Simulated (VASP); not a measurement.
Write the native input for VASP 6.6.1 that does the following.

| Quantity | Value |
| --- | --- |
| Task | single point |
| Functional | r2SCAN |
| Potentials or basis | VASP PAW PBE potentials, release 64 (Zr_sv, O) |
| Cutoff | 660 eV |
| k mesh | 6 × 6 × 8 |
| Occupations | gaussian, width 0.05 eV |
| Spin | no spin polarisation |
| Dipole correction | no |
| Further INCAR settings | ALGO = Normal; EDIFF = 1e-06; NBANDS = 33 |

Crystal: ZrO2.

```
CELL_PARAMETERS angstrom
4.86765 0.00000 0.00000
0.00000 4.86765 0.00000
0.00000 0.00000 3.06161
ATOMIC_POSITIONS crystal
Zr 0.00000 0.00000 0.00000
Zr 0.50000 0.50000 0.50000
O 0.69424 0.30576 0.00000
O 0.19424 0.19424 0.50000
O 0.80576 0.80576 0.50000
O 0.30576 0.69424 0.00000
```

This cell differs from its parent crystal: strain -0.0600 x Voigt [0, 0, 1, 0, 0, 0].

These files were run (other wordings do the same):

POSCAR

```
ZrO2
1.0
    4.8676509961      0.0000000000      0.0000000000
    0.0000000000      4.8676509961      0.0000000000
    0.0000000000      0.0000000000      3.0616086500
Zr O
2 4
Direct
    0.0000000000      0.0000000000      0.0000000000
    0.5000000000      0.5000000000      0.5000000000
    0.6942437746      0.3057562254      0.0000000000
    0.1942437746      0.1942437746      0.5000000000
    0.8057562254      0.8057562254      0.5000000000
    0.3057562254      0.6942437746      0.0000000000
```

INCAR.step1

```
SYSTEM = ZrO2
PREC = Accurate
ENCUT = 660
ISMEAR = 0
SIGMA = 0.05
LREAL = .FALSE.
LASPH = .TRUE.
NELM = 120
NBANDS = 33
GGA = PE
ALGO = Normal
EDIFF = 1E-5
LWAVE = .TRUE.
LCHARG = .FALSE.
GGA_COMPAT = .FALSE.
```

INCAR.step2

```
SYSTEM = ZrO2
PREC = Accurate
ENCUT = 660
EDIFF = 1E-6
ISMEAR = 0
SIGMA = 0.05
LREAL = .FALSE.
LASPH = .TRUE.
NELM = 120
ALGO = Normal
ISIF = 2
LWAVE = .FALSE.
LCHARG = .FALSE.
METAGGA = R2SCAN
LMIXTAU = .TRUE.
NBANDS = 33
ISTART = 1
GGA_COMPAT = .FALSE.
```

KPOINTS

```
regular mesh
0
G
  6 6 8
  0 0 0
```

Potentials or basis: VASP PAW PBE potentials, release 64 (Zr_sv, O).

Launch:

```sh
$ cat potpaw_PBE.64/Zr_sv/POTCAR potpaw_PBE.64/O/POTCAR > POTCAR
$ cp INCAR.step1 INCAR
$ mpirun -np 1 vasp_std > vasp.out
$ cp INCAR.step2 INCAR
$ mpirun -np 1 vasp_std > vasp.out
```

Results of the run:

```json
{
  "Pressure": "19.8 GPa",
  "Largest force": "0.756 eV/Å",
  "Band gap on the k mesh": "4.37 eV (least direct gap 4.43 eV)"
}
```

Caveat: the cell differs from its parent crystal (strain -0.0600 x Voigt [0, 0, 1, 0, 0, 0]); the stress differs along the axes, from 11 to 37 GPa; the PAW data sets were made with another functional, which shifts forces and pressure a little.

It took 18 min on 1 thread of Oxide Virtual Turin-like Processor, with other jobs on the host, peak memory 0.27 GiB.
